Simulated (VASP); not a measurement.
Here is a VASP 6.6.1 calculation.

INCAR

```
PREC = Accurate
ENCUT = 600
EDIFF = 1E-6
ISMEAR = -1
SIGMA = 0.05
LREAL = False
LASPH = True
NELM = 120
ALGO = Normal
ISIF = 2
LWAVE = False
LCHARG = True
GGA = B5
ALDAX = 1.0
AGGAX = 1.0
AGGAC = 1.0
ALDAC = 0.0
LELF = True
LVHAR = True
NBANDS = 25
GGA_COMPAT = False
```

File KPOINTS:

```
Automatic mesh
0
Gamma
  8 8 8
```

File POSCAR:

```
SiO2
1.0
   -2.4772904627      2.4772904627      3.6556712422
    2.4772904627     -2.4772904627      3.6556712422
    2.4772904627      2.4772904627     -3.6556712422
Si O
2 4
Direct
    0.7500000000      0.2500000000      0.5000000000
    0.0000000000      0.0000000000      0.0000000000
    0.8750000000      0.0282138700      0.6532138700
    0.7782138700      0.1250000000      0.1532138700
    0.9717861300      0.6250000000      0.8467861300
    0.3750000000      0.2217861300      0.3467861300
```

Potentials or basis: VASP PAW PBE potentials, release 64 (Si, O).

Launch:

```sh
$ cat potpaw_PBE.64/Si/POTCAR potpaw_PBE.64/O/POTCAR > POTCAR
$ mpirun -np 1 vasp_std > vasp.out
```

(1) Predict the pressure.

(2) Predict the largest force.

(3) What does it give for the band gap on the k mesh?

## Answers

(1) 6.1 GPa.

(2) 0.321 eV/Å.

(3) 5.94 eV.

Caveat: the cell stands under pressure; the PAW data sets were made with another functional, which shifts forces and pressure a little.

Run time: the BLYP single point behind this (6 atoms in its input) needed 4 min on one MPI rank of virtual AMD Turin. The host was shared with other jobs.
